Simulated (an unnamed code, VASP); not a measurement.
**SnO3 in VASP and in the unnamed code**

```
Sn O
1.0
    -0.07257   -3.42469    0.02053
    -4.10080   -0.10572    0.07207
     1.07074    0.07437   -7.99917
Sn O
2 6
Direct
  0.74553 0.70776 0.35782
  0.25444 0.29221 0.64217
  0.15905 0.48867 0.19621
  0.32736 0.82761 0.19373
  0.25106 0.76121 0.53645
  0.84097 0.51136 0.80379
  0.67266 0.17242 0.80627
  0.74893 0.23877 0.46355
```

Change from the starting cell: cell x1, atoms moved at random (sigma 0.05 Å) and cell strained at random (1.5 %), then relaxed without symmetry.

Alike in both runs: functional PBE; k mesh 4 × 4 × 2; occupations gaussian, width 0.1 eV; no spin polarisation.

The unnamed code relaxed the structure, and its values are those at the end. VASP's run is a single point on that final structure, the one shown.

|  | VASP | unnamed code |
| --- | --- | --- |
| version | VASP 6.6.1 | unnamed code |
| potentials or method | VASP PAW PBE potentials, release 64 (Sn_d, O) | scalar-relativistic, plane waves, PAW |
| plane-wave cutoff (eV) | 520 | 420 |
| valence electrons in the cell | 64 | 64 |

|  | VASP | unnamed code | unnamed code less VASP |
| --- | --- | --- | --- |
| gap on the k mesh at the Fermi level (eV) | 0.69 | 0.72 | +0.035 |
| least direct gap on the mesh (eV) | 0.69 | 0.72 | +0.035 |
| pressure (GPa) | 0.6 | 0.0 | -0.58 |
| rms of the force components (eV/Å) | 0.072 | 0.002 | -0.0697 |

The k mesh is coarse, so the values compare programs but aren't converged.

Time and hardware:

- unnamed code: 75 s of wall time on 1 thread of an Intel Xeon 6975P-C (Granite Rapids), started by `dft run input.yaml --threads 1 --pin off --max-ram 2560MiB --backend cpu --events-out ev --progress --plain --runs-dir out`.

Each time is that of a single run on a shared host, so it is rough. The unnamed code's time covers its whole relaxation, of 19 steps. The unnamed code was a development build.
